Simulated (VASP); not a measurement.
# Nb3Sn (Pm-3n) in VASP: single point with PBEsol

Aim: the single point of Nb3Sn with PBEsol.

Program: VASP 6.6.1. These are calculated values, not measurements. Logs are shortened: lines on timing, memory, paths and dates and some standing lists are left out, and cuts for length are marked.

## Step 1: The cell of the first run

Symmetry: Pm-3n, No. 223, cubic system. The conventional cell has a = 5.428 Å, b = 5.428 Å, c = 5.428 Å, α = 90.00°, β = 90.00°, γ = 90.00°. Within 3.6 Å of Nb (site symmetry -4m2) lie 10 Nb at 2.71 to 3.32 Å and 4 Sn at 3.03 Å. Sn (site symmetry m-3) has 12 Nb at 3.03 Å within 4.0 Å.

## Step 2: Single point, PBEsol (19.99 Å³/atom)

Contents of INCAR:

```
SYSTEM = Nb3Sn
  ALGO = All
  EDIFF = 1E-6
  ENCUT = 590
  GGA = PS
  GGA_COMPAT = .False.
  ISEARCH = 1
  ISIF = 2
  ISMEAR = 0
  KPAR = 4
  LASPH = .True.
  LCHARG = .True.
  LREAL = .False.
  LVHAR = .True.
  LWAVE = .False.
  NBANDS = 63
  NELM = 300
  PREC = Accurate
  SIGMA = 0.1
```

Contents of KPOINTS:

```
k-points
0
Gamma
  8 8 8
  0 0 0
```

Contents of POSCAR:

```
Nb3Sn
1.0
    5.4283187943      0.0000000000      0.0000000000
    0.0000000000      5.4283187943      0.0000000000
    0.0000000000      0.0000000000      5.4283187943
Nb Sn
6 2
Direct
    0.2500000000      0.0000000000      0.5000000000
    0.5000000000      0.7500000000      0.0000000000
    0.7500000000      0.0000000000      0.5000000000
    0.5000000000      0.2500000000      0.0000000000
    0.0000000000      0.5000000000      0.7500000000
    0.0000000000      0.5000000000      0.2500000000
    0.0000000000      0.0000000000      0.0000000000
    0.5000000000      0.5000000000      0.5000000000
```

Potentials or basis: VASP PAW PBE potentials, release 64 (Nb_sv, Sn_d).

Command:

```
$ cat potpaw_PBE.64/Nb_sv/POTCAR potpaw_PBE.64/Sn_d/POTCAR > POTCAR
$ mpirun -np 4 vasp_std > vasp.out
```

OUTCAR:

```text
SYSTEM = Nb3Sn
   EDIFF = 1E-6
   ENCUT = 590
   GGA = PS
   ISIF = 2
   ISMEAR = 0
   LASPH = .True.
   LREAL = .False.
   NELM = 300
   PREC = Accurate

 ion  position               nearest neighbor table
   1  0.250  0.000  0.500-   3 2.71   3 2.71   8 3.03   7 3.03   8 3.03   7 3.03
   2  0.500  0.750  0.000-   4 2.71   4 2.71   8 3.03   8 3.03   7 3.03   7 3.03
   3  0.750  0.000  0.500-   1 2.71   1 2.71   8 3.03   7 3.03   8 3.03   7 3.03
   4  0.500  0.250  0.000-   2 2.71   2 2.71   8 3.03   8 3.03   7 3.03   7 3.03
   5  0.000  0.500  0.750-   6 2.71   6 2.71   8 3.03   7 3.03   7 3.03   8 3.03
   6  0.000  0.500  0.250-   5 2.71   5 2.71   8 3.03   7 3.03   7 3.03   8 3.03
   7  0.000  0.000  0.000-   1 3.03   2 3.03   3 3.03   4 3.03   5 3.03   6 3.03   1 3.03   3 3.03
                             5 3.03   6 3.03   2 3.03   4 3.03
   8  0.500  0.500  0.500-   1 3.03   2 3.03   3 3.03   4 3.03   5 3.03   6 3.03   2 3.03   4 3.03
                             1 3.03   3 3.03   5 3.03   6 3.03

  LATTYP: Found a simple cubic cell.
 ALAT       =     5.4283187943

  Lattice vectors:

 A1 = (   5.4283187943,   0.0000000000,   0.0000000000)
 A2 = (   0.0000000000,   5.4283187943,   0.0000000000)
 A3 = (   0.0000000000,   0.0000000000,   5.4283187943)

Analysis of symmetry for initial positions (statically):
=====================================================================
 Subroutine PRICEL returns:
 Original cell was already a primitive cell.

 Routine SETGRP: Setting up the symmetry group for a
 simple cubic supercell.

 Subroutine GETGRP returns: Found 48 space group operations
 (whereof 24 operations were pure point group operations)
 out of a pool of 48 trial point group operations.

The static configuration has the point symmetry T_h .
 The point group associated with its full space group is O_h .

Analysis of symmetry for dynamics (positions and initial velocities):
=====================================================================
 Subroutine PRICEL returns:
 Original cell was already a primitive cell.

 Routine SETGRP: Setting up the symmetry group for a
 simple cubic supercell.

 Subroutine GETGRP returns: Found 48 space group operations
 (whereof 24 operations were pure point group operations)
 out of a pool of 48 trial point group operations.

The dynamic configuration has the point symmetry T_h .
 The point group associated with its full space group is O_h .

 Subroutine INISYM returns: Found 48 space group operations
 (whereof 24 operations are pure point group operations),
 and found     1 'primitive' translations

----------------------------------------------------------------------------------------

                                     Primitive cell

  volume of cell :     159.9543

  direct lattice vectors                    reciprocal lattice vectors
     5.428318794  0.000000000  0.000000000     0.184219099  0.000000000  0.000000000
     0.000000000  5.428318794  0.000000000     0.000000000  0.184219099  0.000000000
     0.000000000  0.000000000  5.428318794     0.000000000  0.000000000  0.184219099

  length of vectors
     5.428318794  5.428318794  5.428318794     0.184219099  0.184219099  0.184219099

  position of ions in fractional coordinates (direct lattice)
     0.250000000  0.000000000  0.500000000
     0.500000000  0.750000000  0.000000000
     0.750000000  0.000000000  0.500000000
     0.500000000  0.250000000  0.000000000
     0.000000000  0.500000000  0.750000000
     0.000000000  0.500000000  0.250000000
     0.000000000  0.000000000  0.000000000
     0.500000000  0.500000000  0.500000000

  ion indices of the primitive-cell ions
   primitive index   ion index
                 1           1
                 2           2
                 3           3
                 4           4
                 5           5
                 6           6
                 7           7
                 8           8

----------------------------------------------------------------------------------------

 KPOINTS: k-points

Automatic generation of k-mesh.
 Grid dimensions read from file:
 generate k-points for:    8    8    8

 Generating k-lattice:

  Cartesian coordinates                     Fractional coordinates (reciprocal lattice)
     0.023027387  0.000000000  0.000000000     0.125000000  0.000000000  0.000000000
     0.000000000  0.023027387  0.000000000     0.000000000  0.125000000  0.000000000
     0.000000000  0.000000000  0.023027387     0.000000000  0.000000000  0.125000000

  Length of vectors
     0.023027387  0.023027387  0.023027387

  Shift w.r.t. Gamma in fractional coordinates (k-lattice)
     0.000000000  0.000000000  0.000000000

 Subroutine IBZKPT returns following result:
 ===========================================

 Found     35 irreducible k-points:

 Following reciprocal coordinates:
            Coordinates               Weight
  0.000000  0.000000  0.000000      1.000000
  0.125000  0.000000  0.000000      6.000000
  0.250000  0.000000  0.000000      6.000000
  0.375000  0.000000  0.000000      6.000000
  0.500000  0.000000  0.000000      3.000000
  0.125000  0.125000  0.000000     12.000000
[... 16 lines left out ...]
  0.375000  0.375000  0.125000     24.000000
  0.500000  0.375000  0.125000     24.000000
 [... further k-points ...]
   k-points           NKPTS =     35   k-points in BZ     NKDIM =     35   number of bands    NBANDS=     63
   number of dos      NEDOS =    301   number of ions     NIONS =      8
   total plane-waves  NPLWV = 110592
   dimension x,y,z NGX =    48 NGY =   48 NGZ =   48
   dimension x,y,z NGXF=    96 NGYF=   96 NGZF=   96
   ions per type =               6   2
   NGX,Y,Z   is equivalent  to a cutoff of  14.70, 14.70, 14.70 a.u.
   NGXF,Y,Z  is equivalent  to a cutoff of  29.40, 29.40, 29.40 a.u.
 SYSTEM =  Nb3Sn
   PREC   = accura    normal or accurate (medium, high low for compatibility)
   ISTART =      0    job   : 0-new  1-cont  2-samecut
   ICHARG =      2    charge: 1-file 2-atom 10-const
   ISPIN  =      1    spin polarized calculation?
   LNONCOLLINEAR =      F non collinear calculations
   LSORBIT =      F    spin-orbit coupling
   LASPH  =      T    aspherical Exc in radial PAW
   ENCUT  =  590.0 eV  43.36 Ry    6.59 a.u.  10.75 10.75 10.75*2*pi/ulx,y,z
   NELM   =    300;   NELMIN=  2; NELMDL= -5     # of ELM steps
   EDIFF  = 0.1E-05   stopping-criterion for ELM
   LREAL  =      F    real-space projection
   EDIFFG = 0.1E-04   stopping-criterion for IOM
   NSW    =      0    number of steps for IOM
   IBRION =     -1    ionic relax: 0-MD 1-quasi-New 2-CG
   NFREE  =      0    steps in history (QN), initial steepest desc. (CG)
   ISIF   =      2    stress and relaxation
   ISYM   =      2    0-nonsym 1-usesym 2-fastsym
   POTIM  = 0.5000    time-step for ionic-motion
   TEBEG  =    0.0;   TEEND  =   0.0 temperature during run
   PSTRESS=    0.0 pullay stress
   NELECT =     106.0000    total number of electrons
   NUPDOWN=      -1.0000    fix difference up-down
   EMIN   =  10.00;   EMAX   =-10.00  energy-range for DOS
   EFERMI =   0.00;   METHOD = LEGACY
   ISMEAR =     0;   SIGMA  =   0.10  broadening in eV -4-tet -1-fermi 0-gaus
   EFERMI_NEDOS =   21; number of points for ismear=-14 and -15
   IALGO  =     58    algorithm
   IMIX   =      4    mixing-type and parameters
     AMIX     =   0.40;   BMIX     =  1.00
     AMIX_MAG =   1.60;   BMIX_MAG =  1.00
  volume/ion in A,a.u.               =      19.99       134.93
  Fermi-wavevector in a.u.,A,eV,Ry     =   1.427287  2.697182 27.717100  2.037149
  Thomas-Fermi vector in A             =   2.547473
   LORBIT       =      0    0 simple, 1 ext, 2 COOP (PROOUT), +10 PAW based schemes
   GGA     = PS    functional components
   LHFCALC =     F    Hartree Fock is set to
   AEXX    =    0.0000 exact exchange contribution
   IVDW    =     0    specifies the selected vdW correction
   LEPSILON=     F    determine dielectric tensor
   LRPA    =     F    only Hartree local field effects (RPA)
 non-spin polarized calculation
 Gauss-broadening in eV      SIGMA  =   0.10
  energy-cutoff  :      590.00
  volume of cell :      159.95
 maximum number of plane-waves:      5248
 NGX is ok and might be reduce to    48

 number of electron     106.0000014 magnetization

 Free energy of the ion-electron system (eV)
  ---------------------------------------------------
  ext. energy  EPLUGINS =         0.00000000
  ---------------------------------------------------
  free energy    TOTEN  =       -75.28304393 eV

  energy without entropy =      -75.20724687  energy(sigma->0) =      -75.24514540

 E-fermi :  10.1867     XC(G=0): -12.0750

 val. band max:       10.1849791683   @ k =   0.2500   0.0000   0.0000
 cond. band min:      10.1874000980   @ k =   0.5000   0.3750   0.0000
 fundamental gap:      0.0024209296
 Fermi energy:        10.1866669514

 k-point     1 :       0.0000    0.0000    0.0000
  band No.  band energies     occupation
      1     -44.4322      2.00000
      2     -44.3815      2.00000
      3     -44.3815      2.00000
      4     -44.2143      2.00000
      5     -44.2143      2.00000
      6     -44.2143      2.00000
[... 55 lines left out ...]
     62      13.5202      0.00000
     63      13.6509      0.00000

 k-point     2 :       0.1250    0.0000    0.0000
  band No.  band energies     occupation
      1     -44.4287      2.00000
      2     -44.3830      2.00000
      3     -44.3768      2.00000
      4     -44.2213      2.00000
      5     -44.2143      2.00000
      6     -44.2143      2.00000
[... 55 lines left out ...]
     62      13.4722      0.00000
     63      13.6190      0.00000

 k-point     3 :       0.2500    0.0000    0.0000
  band No.  band energies     occupation
      1     -44.4204      2.00000
      2     -44.3871      2.00000
      3     -44.3619      2.00000
      4     -44.2412      2.00000
      5     -44.2143      2.00000
      6     -44.2143      2.00000
[... 1375 lines left out ...]
     62      12.8369      0.00000
     63      13.0909      0.00000

 k-point    24 :       0.5000    0.3750    0.1250
  band No.  band energies     occupation
      1     -44.3920      2.00000
      2     -44.3469      2.00000
      3     -44.3069      2.00000
      4     -44.3051      2.00000
      5     -44.2698      2.00000
      6     -44.2214      2.00000
[... 55 lines left out ...]
     62      12.6145      0.00000
     63      12.9010      0.00000

 [... further k-points ...]

------------------------ aborting loop because EDIFF is reached ----------------------------------------

  FORCE on cell =-STRESS in cart. coord.  units (eV):
  Direction    XX          YY          ZZ          XY          YZ          ZX
  --------------------------------------------------------------------------------------
  -------------------------------------------------------------------------------------
  Total      -13.8697938    -13.8697938    -13.8697938     -0.0000000      0.0000000      0.0000000
  in kB     -138.9263264   -138.9263264   -138.9263264     -0.0000000      0.0000000      0.0000000
  external PRESSURE =    -138.9263264 kB  Pullay stress =       0.0000000 kB

 VOLUME and BASIS-vectors are now :
 -----------------------------------------------------------------------------
  energy-cutoff  :      590.00
  volume of cell :      159.95
      direct lattice vectors                 reciprocal lattice vectors
     5.428318794  0.000000000  0.000000000     0.184219099  0.000000000  0.000000000
     0.000000000  5.428318794  0.000000000     0.000000000  0.184219099  0.000000000
     0.000000000  0.000000000  5.428318794     0.000000000  0.000000000  0.184219099

 POSITION                                       TOTAL-FORCE (eV/Angst)
 -----------------------------------------------------------------------------------
      1.35708      0.00000      2.71416        -0.000000     -0.000000      0.000000
      2.71416      4.07124      0.00000        -0.000000     -0.000000     -0.000000
      4.07124      0.00000      2.71416         0.000000      0.000000     -0.000000
      2.71416      1.35708      0.00000         0.000000      0.000000     -0.000000
      0.00000      2.71416      4.07124        -0.000000     -0.000000     -0.000000
      0.00000      2.71416      1.35708         0.000000      0.000000      0.000000
      0.00000      0.00000      0.00000         0.000000     -0.000000      0.000000
      2.71416      2.71416      2.71416         0.000000     -0.000000      0.000000
 -----------------------------------------------------------------------------------
    total drift:                                0.000000     -0.000000      0.000000

  FREE ENERGIE OF THE ION-ELECTRON SYSTEM (eV)
  ---------------------------------------------------
  free  energy   TOTEN  =       -75.2830439325 eV

  energy  without entropy=      -75.2072446976  energy(sigma->0) =      -75.24514432
```

Run time: 9 min. Hardware: 4 MPI ranks of AMD EPYC 7R43 (Zen 3), shared host; peak memory 0.84 GiB.

Results:

| Property | Result |
| --- | --- |
| Free energy | -75.2830 eV |
| Pressure | -13.9 GPa |
| Band gap on the k mesh | zero (bands 53 and 54 overlap by 0.64 eV) |

Levels at points of the mesh, in eV from the Fermi level:
| k point | band 50 | band 51 | band 52 | band 53 | band 54 | band 55 | band 56 | band 57 |
| --- | --- | --- | --- | --- | --- | --- | --- | --- |
| (0.00, 0.00, 0.00) | -0.47 | -0.47 | -0.47 | -0.05 | -0.05 | 1.96 | 2.18 | 2.21 |
| (0.50, 0.00, 0.00) | -0.87 | -0.72 | -0.72 | -0.41 | -0.41 | 1.35 | 1.35 | 2.02 |
| (0.50, 0.50, 0.00) | 0.06 | 0.10 | 0.23 | 0.23 | 0.56 | 0.56 | 0.57 | 0.74 |
| (0.50, 0.50, 0.50) | 0.07 | 0.07 | 0.07 | 0.07 | 0.07 | 0.07 | 0.07 | 0.07 |

Caveat: the cell stands under tension; the PAW data sets were made with another functional, which shifts forces and pressure a little; spin-orbit coupling is left out, which moves the levels of the heavy elements.
